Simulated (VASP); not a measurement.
A run of VASP 6.6.1:

File INCAR:

```
SYSTEM = Ba2CeSnO6
PREC = Accurate ; ENCUT = 600
EDIFF = 1E-6 ; ISMEAR = 0
SIGMA = 0.02 ; LREAL = .False.
LASPH = .True. ; NELM = 200
ALGO = Normal ; ISIF = 2
LWAVE = .False. ; LCHARG = .False.
LMAXMIX = 6 ; LDAU = .True.
LDAUTYPE = 2 ; LDAUL = -1 3 -1 -1
LDAUU = 0 4 0 0 ; LDAUJ = 0 0 0 0
LDAUPRINT = 1 ; GGA = PE
NBANDS = 98 ; GGA_COMPAT = .False.
```

The input KPOINTS:

```
Automatic mesh
0
Gamma
  2 2 2
  0.5 0.5 0.5
```

POSCAR

```
Ba2CeSnO6
1.0
    0.0000000000     -4.3224168902      4.3224168902
    0.0000000000      4.3224168902      4.3224168902
   -8.6448337804      0.0000000000      0.0000000000
Ba Ce O Sn
4 2 12 2
Direct
   -0.0003690116      0.5021114518      0.7509424751
    0.4997024687      0.0020785971      0.2509915515
   -0.0043723781      0.4978778962      0.2521583470
    0.4959149705     -0.0021570544      0.7521546704
   -0.0022088943      0.0000217831      0.0015826007
    0.4976482543      0.5000246806      0.5015823791
    0.0101172048     -0.0284056774      0.7439054374
    0.5103015596      0.4715308282      0.2439023124
   -0.0148201200      0.0286581679      0.2592571028
    0.4852978003      0.5285992625      0.7592890228
    0.2697879610      0.7886334894      0.4831114491
    0.7701158882      0.2888523755      0.9831346446
    0.7255491248      0.2115025886      0.5200776272
    0.2254799088      0.7112915904      1.0200371422
    0.7864866840      0.7276293579      0.4930905863
    0.2868608734      0.2273416493      0.9930904428
    0.2087485892      0.2725750111      0.5100812458
    0.7087138122      0.7727046477      1.0101510358
   -0.0023195554      0.0000654236      0.5015694142
    0.4977565586      0.5000250415      1.0015894458
```

Potentials or basis: VASP PAW PBE potentials, release 64 (Ba_sv, Ce, O, Sn_d).

Run with:

```console
$ cat potpaw_PBE.64/Ba_sv/POTCAR potpaw_PBE.64/Ce/POTCAR potpaw_PBE.64/O/POTCAR potpaw_PBE.64/Sn_d/POTCAR > POTCAR
$ mpirun -np 1 vasp_std > vasp.out
```

Hardware: 1 thread of Intel Xeon 8259CL, with other jobs on the host.

Estimate the wall time of this run.

It took 12 min on 1 thread of Intel Xeon 8259CL (shared host), peak memory 0.53 GiB. Counts: scf iterations 24, k points 4.
